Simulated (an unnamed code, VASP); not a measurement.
# Two plane-wave programs on LiH

```
CELL_PARAMETERS angstrom
0.00000 -2.50732 2.50732
-2.50732 2.50732 0.00000
-2.50732 -2.50732 -2.50732
ATOMIC_POSITIONS crystal
Li 0.66667 0.33333 0.66667
Li 0.33333 0.66667 0.33333
Li 0.00000 0.00000 0.00000
H 0.66667 0.33333 0.16667
H 0.33333 0.66667 0.83333
H 0.00000 0.00000 0.50000
```

Alike in both runs: functional PBE; k mesh 6 × 6 × 6; occupations gaussian, width 0.02 eV; no spin polarisation.

The unnamed code relaxed the structure, and its values are those at the end. VASP's run is a single point on that final structure, the one shown.

|  | VASP | unnamed code |
| --- | --- | --- |
| version | VASP 6.6.1 | unnamed code |
| potentials or method | VASP PAW PBE potentials, release 64 (Li_sv, H), cutoff 750 eV | scalar-relativistic, plane waves, PAW |
| valence electrons in the cell | 12 | 12 |

The unnamed code gave:

| Item | Value |
| --- | --- |
| gap on the k mesh at the Fermi level (eV) | 0.71 |
| least direct gap on the mesh (eV) | 3.33 |
| pressure (GPa) | 0.0 |

Task: Which values does VASP return?

Result: gap on the k mesh at the Fermi level (eV): 0.72; least direct gap on the mesh (eV): 3.34; pressure (GPa): -0.2.

With one functional, cell and mesh, what is left measures potentials, basis and numerics.

Cost of the runs:

- unnamed code: 2.4 s of wall time on 1 thread of an Arm Neoverse V1, started by `dft run input.yaml --threads 1 --pin off --max-ram 2560MiB --backend cpu --events-out ev --progress --plain --runs-dir out`.

Each time is that of a single run on a shared host, so it is rough. The unnamed code's time covers its whole relaxation, of 2 steps. The unnamed code was a development build.
